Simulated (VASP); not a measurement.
# Co (I4/mmm) in VASP: single point with r2SCAN

Aim: the single point of Co with r2SCAN.

Everything below comes from runs of VASP 6.6.1. Logs are shortened: lines on timing, memory, paths and dates and some standing lists are left out, and cuts for length are marked.

## (1) The cell of the first run

The typed cell holds 1 atom: a = 2.423 Å, b = 2.423 Å, c = 2.423 Å, α = 109.45°, β = 109.45°, γ = 109.51°.

This isn't the form of Co at room conditions, which is hcp.

## (2) Single point, r2SCAN, collinear spin, ferromagnetic start

POSCAR reads:

```
Co
1.0
   -1.3993262715      1.3993262715      1.3983583959
    1.3993262715     -1.3993262715      1.3983583959
    1.3993262715      1.3993262715     -1.3983583959
Co
1
Direct
    0.0000000000      0.0000000000      0.0000000000
```

INCAR.step1 reads:

```
PREC = Accurate
ENCUT = 520
ISMEAR = 0
SIGMA = 0.1
LREAL = F
LASPH = T
NELM = 150
ISPIN = 2
MAGMOM = 2.15
LMAXMIX = 4
NBANDS = 14
GGA = PE
ALGO = Normal
EDIFF = 1E-4
LWAVE = T
LCHARG = F
```

INCAR.step2 reads:

```
PREC = Accurate
ENCUT = 520
EDIFF = 1E-7
ISMEAR = 0
SIGMA = 0.1
LREAL = F
LASPH = T
NELM = 150
ALGO = Normal
ISIF = 2
LWAVE = F
LCHARG = F
ISPIN = 2
MAGMOM = 2.15
LORBIT = 11
LMAXMIX = 4
METAGGA = R2SCAN
LMIXTAU = T
NBANDS = 14
ISTART = 1
```

KPOINTS reads:

```
regular mesh
0
Gamma
  20 20 20
```

Potentials or basis: VASP PAW PBE potentials, release 64 (Co).

Run with:

```
$ cat potpaw_PBE.64/Co/POTCAR > POTCAR
$ cp INCAR.step1 INCAR
$ mpirun -np 1 vasp_std > vasp.out
$ cp INCAR.step2 INCAR
$ mpirun -np 1 vasp_std > vasp.out
```

OUTCAR:

```text
PREC = Accurate
   ENCUT = 520
   EDIFF = 1E-7
   ISMEAR = 0
   LREAL = F
   LASPH = T
   NELM = 150
   ISIF = 2
   ISPIN = 2
   LORBIT = 11
   METAGGA = R2SCAN
   ISTART = 1

 ion  position               nearest neighbor table
   1  0.000  0.000  0.000-

  LATTYP: Found a body centered tetragonal cell.
 ALAT       =     2.7986525430
 C/A-ratio  =     0.9993083274

  Lattice vectors:

 A1 = (  -1.3993262715,   1.3993262715,   1.3983583959)
 A2 = (   1.3993262715,  -1.3993262715,   1.3983583959)
 A3 = (   1.3993262715,   1.3993262715,  -1.3983583959)

Analysis of symmetry for initial positions (statically):
=====================================================================
 Subroutine PRICEL returns:
 Original cell was already a primitive cell.

 Routine SETGRP: Setting up the symmetry group for a
 body centered tetragonal supercell.

 Subroutine GETGRP returns: Found 16 space group operations
 (whereof 16 operations were pure point group operations)
 out of a pool of 16 trial point group operations.

The static configuration has the point symmetry D_4h.

Analysis of symmetry for dynamics (positions and initial velocities):
=====================================================================
 Subroutine PRICEL returns:
 Original cell was already a primitive cell.

 Routine SETGRP: Setting up the symmetry group for a
 body centered tetragonal supercell.

 Subroutine GETGRP returns: Found 16 space group operations
 (whereof 16 operations were pure point group operations)
 out of a pool of 16 trial point group operations.

The dynamic configuration has the point symmetry D_4h.

Analysis of structural, dynamic, and magnetic symmetry:
=====================================================================
 Subroutine PRICEL returns:
 Original cell was already a primitive cell.

 Routine SETGRP: Setting up the symmetry group for a
 body centered tetragonal supercell.

 Subroutine GETGRP returns: Found 16 space group operations
 (whereof 16 operations were pure point group operations)
 out of a pool of 16 trial point group operations.

The overall configuration has the point symmetry D_4h.

 Subroutine INISYM returns: Found 16 space group operations
 (whereof 16 operations are pure point group operations),
 and found     1 'primitive' translations

----------------------------------------------------------------------------------------

                                     Primitive cell

  volume of cell :      10.9526

  direct lattice vectors                    reciprocal lattice vectors
    -1.399326272  1.399326272  1.398358396     0.000000000  0.357314809  0.357562125
     1.399326272 -1.399326272  1.398358396     0.357314809  0.000000000  0.357562125
     1.399326272  1.399326272 -1.398358396     0.357314809  0.357314809  0.000000000

  length of vectors
     2.423145524  2.423145524  2.423145524     0.505494359  0.505494359  0.505319450

  position of ions in fractional coordinates (direct lattice)
     0.000000000  0.000000000  0.000000000

  ion indices of the primitive-cell ions
   primitive index   ion index
                 1           1

----------------------------------------------------------------------------------------

 KPOINTS: regular mesh

Automatic generation of k-mesh.
 Grid dimensions read from file:
 generate k-points for:   20   20   20

 Generating k-lattice:

  Cartesian coordinates                     Fractional coordinates (reciprocal lattice)
     0.000000000  0.017865740  0.017878106     0.050000000  0.000000000  0.000000000
     0.017865740  0.000000000  0.017878106     0.000000000  0.050000000  0.000000000
     0.017865740  0.017865740  0.000000000     0.000000000  0.000000000  0.050000000

  Length of vectors
     0.025274718  0.025274718  0.025265972

  Shift w.r.t. Gamma in fractional coordinates (k-lattice)
     0.000000000  0.000000000  0.000000000

 Subroutine IBZKPT returns following result:
 ===========================================

 Found    641 irreducible k-points:

 Following reciprocal coordinates:
            Coordinates               Weight
  0.000000  0.000000  0.000000      1.000000
  0.050000  0.000000 -0.000000      8.000000
  0.100000  0.000000  0.000000      8.000000
  0.150000  0.000000  0.000000      8.000000
  0.200000  0.000000  0.000000      8.000000
  0.250000  0.000000  0.000000      8.000000
[... 16 lines left out ...]
 -0.400000  0.050000 -0.000000     16.000000
 -0.350000  0.050000 -0.000000     16.000000
 [... further k-points ...]
   k-points           NKPTS =    641   k-points in BZ     NKDIM =    641   number of bands    NBANDS=     14
   number of dos      NEDOS =    301   number of ions     NIONS =      1
   total plane-waves  NPLWV =   5832
   dimension x,y,z NGX =    18 NGY =   18 NGZ =   18
   dimension x,y,z NGXF=    36 NGYF=   36 NGZF=   36
   ions per type =               1
   NGX,Y,Z   is equivalent  to a cutoff of  12.35, 12.35, 12.35 a.u.
   NGXF,Y,Z  is equivalent  to a cutoff of  24.70, 24.70, 24.70 a.u.
 SYSTEM =  unknown system
   PREC   = accura    normal or accurate (medium, high low for compatibility)
   ISTART =      1    job   : 0-new  1-cont  2-samecut
   ICHARG =      0    charge: 1-file 2-atom 10-const
   ISPIN  =      2    spin polarized calculation?
   LNONCOLLINEAR =      F non collinear calculations
   LSORBIT =      F    spin-orbit coupling
   LASPH  =      T    aspherical Exc in radial PAW
   ENCUT  =  520.0 eV  38.22 Ry    6.18 a.u.   4.51  4.51  4.51*2*pi/ulx,y,z
   NELM   =    150;   NELMIN=  2; NELMDL=  0     # of ELM steps
   EDIFF  = 0.1E-06   stopping-criterion for ELM
   LREAL  =      F    real-space projection
   EDIFFG = 0.1E-05   stopping-criterion for IOM
   NSW    =      0    number of steps for IOM
   IBRION =     -1    ionic relax: 0-MD 1-quasi-New 2-CG
   NFREE  =      0    steps in history (QN), initial steepest desc. (CG)
   ISIF   =      2    stress and relaxation
   ISYM   =      2    0-nonsym 1-usesym 2-fastsym
   POTIM  = 0.5000    time-step for ionic-motion
   TEBEG  =    0.0;   TEEND  =   0.0 temperature during run
   PSTRESS=    0.0 pullay stress
   NELECT =       9.0000    total number of electrons
   NUPDOWN=      -1.0000    fix difference up-down
   EMIN   =  10.00;   EMAX   =-10.00  energy-range for DOS
   EFERMI =   0.00;   METHOD = LEGACY
   ISMEAR =     0;   SIGMA  =   0.10  broadening in eV -4-tet -1-fermi 0-gaus
   EFERMI_NEDOS =   21; number of points for ismear=-14 and -15
   IALGO  =     38    algorithm
   IMIX   =      4    mixing-type and parameters
     AMIX     =   0.40;   BMIX     =  1.00
     AMIX_MAG =   1.60;   BMIX_MAG =  1.00
  volume/ion in A,a.u.               =      10.95        73.91
  Fermi-wavevector in a.u.,A,eV,Ry     =   1.533381  2.897671 31.990813  2.351258
  Thomas-Fermi vector in A             =   2.640456
   LORBIT       =     11    0 simple, 1 ext, 2 COOP (PROOUT), +10 PAW based schemes
   METAGGA = R2SCAN    functional components
   LHFCALC =     F    Hartree Fock is set to
   AEXX    =    0.0000 exact exchange contribution
   IVDW    =     0    specifies the selected vdW correction
   LEPSILON=     F    determine dielectric tensor
   LRPA    =     F    only Hartree local field effects (RPA)
 spin polarized calculation
 Gauss-broadening in eV      SIGMA  =   0.10
  energy-cutoff  :      520.00
  volume of cell :       10.95
 maximum number of plane-waves:       321
   NGX =  9   NGY =  9   NGZ =  9

 number of electron       9.0000001 magnetization       1.9093281

 Free energy of the ion-electron system (eV)
  ---------------------------------------------------
  ext. energy  EPLUGINS =         0.00000000
  ---------------------------------------------------
  free energy    TOTEN  =       -13.24248635 eV

  energy without entropy =      -13.23801036  energy(sigma->0) =      -13.24024836

 E-fermi :  10.7028     XC(G=0): -14.6153

 val. band max:       10.7025935043   @ k =  -0.2000  -0.2500   0.1000
 cond. band min:      10.7033259051   @ k =  -0.2000   0.2000   0.1000
 fundamental gap:      0.0007324008
 Fermi energy:        10.7028418417

 spin component 1

 k-point     1 :       0.0000    0.0000    0.0000
  band No.  band energies     occupation
      1       0.8447      1.00000
      2       6.7619      1.00000
      3       6.7653      1.00000
      4       6.7654      1.00000
      5       7.6081      1.00000
      6       7.6105      1.00000
      7      36.6304      0.00000
      8      36.6305      0.00000
      9      36.6468      0.00000
     10      41.2914      0.00000
     11      41.8342      0.00000
     12      41.8471      0.00000
     13      43.7268      0.00000
     14      43.7525      0.00000
[... 375 lines left out ...]
 k-point    24 :      -0.3500    0.0500   -0.0000
  band No.  band energies     occupation
      1       4.1354      1.00000
      2       6.0462      1.00000
      3       6.9821      1.00000
      4       7.6914      1.00000
      5       7.7758      1.00000
      6       8.6023      1.00000
      7      22.4382      0.00000
      8      30.2255      0.00000
      9      32.4103      0.00000
     10      35.3514      0.00000
     11      38.8183      0.00000
     12      41.6479      0.00000
     13      44.0921      0.00000
     14      47.4437      0.00000

 [... further k-points ...]

 spin component 2

 k-point     1 :       0.0000    0.0000    0.0000
  band No.  band energies     occupation
      1       0.3701      1.00000
      2       8.8465      1.00000
      3       8.8523      1.00000
      4       8.8523      1.00000
      5      11.5609      0.00000
      6      11.5670      0.00000
      7      36.6676      0.00000
      8      36.6676      0.00000
      9      36.6857      0.00000
     10      42.4878      0.00000
     11      42.4988      0.00000
     12      44.6597      0.00000
     13      44.6870      0.00000
     14      44.6871      0.00000
[... 375 lines left out ...]
 k-point    24 :      -0.3500    0.0500   -0.0000
  band No.  band energies     occupation
      1       4.3473      1.00000
      2       7.9396      1.00000
      3       8.5615      1.00000
      4      10.8506      0.01835
      5      11.0923      0.00000
      6      11.7284      0.00000
      7      23.2666      0.00000
      8      30.6323      0.00000
      9      33.2973      0.00000
     10      35.7964      0.00000
     11      40.0120      0.00000
     12      44.7857      0.00000
     13      48.0940      0.00000
     14      50.2068      0.00000

 [... further k-points ...]

------------------------ aborting loop because EDIFF is reached ----------------------------------------

  FORCE on cell =-STRESS in cart. coord.  units (eV):
  Direction    XX          YY          ZZ          XY          YZ          ZX
  --------------------------------------------------------------------------------------
  -------------------------------------------------------------------------------------
  Total       -0.0044526     -0.0044526      0.0014656      0.0000000     -0.0000000      0.0000000
  in kB       -0.6513430     -0.6513430      0.2143935      0.0000000     -0.0000000      0.0000000
  external PRESSURE =      -0.3627642 kB  Pullay stress =       0.0000000 kB

 VOLUME and BASIS-vectors are now :
 -----------------------------------------------------------------------------
  energy-cutoff  :      520.00
  volume of cell :       10.95
      direct lattice vectors                 reciprocal lattice vectors
    -1.399326272  1.399326272  1.398358396     0.000000000  0.357314809  0.357562125
     1.399326272 -1.399326272  1.398358396     0.357314809  0.000000000  0.357562125
     1.399326272  1.399326272 -1.398358396     0.357314809  0.357314809  0.000000000

 POSITION                                       TOTAL-FORCE (eV/Angst)
 -----------------------------------------------------------------------------------
      0.00000      0.00000      0.00000         0.000000      0.000000     -0.000000
 -----------------------------------------------------------------------------------
    total drift:                                0.000000      0.000000      0.000000

  FREE ENERGIE OF THE ION-ELECTRON SYSTEM (eV)
  ---------------------------------------------------
  free  energy   TOTEN  =       -13.2424863529 eV

  energy  without entropy=      -13.2380103650  energy(sigma->0) =      -13.24024836

 total charge

# of ion       s       p       d       tot
------------------------------------------
    1        0.509   0.575   7.184   8.268

 magnetization (x)

# of ion       s       p       d       tot
------------------------------------------
    1        0.005  -0.063   2.027   1.968
```

Wall time 5 min (1 thread of Intel Xeon 6975P-C (Granite Rapids), shared host); peak memory 0.26 GiB.

Results:

| Item | Value |
| --- | --- |
| Free energy | -13.2425 eV |
| Pressure | 0.0 GPa |
| Net moment | 1.91 μB per cell |
| Site moments | Co +1.97 μB |
| Valence electrons inside the program's atomic spheres | Co 8.27 |

Stress tensor (GPa, compression positive):
```
-0.07  0.00  0.00
 0.00 -0.07  0.00
 0.00  0.00  0.02
```

Caveat: the PAW data sets were made with another functional, which shifts forces and pressure a little.
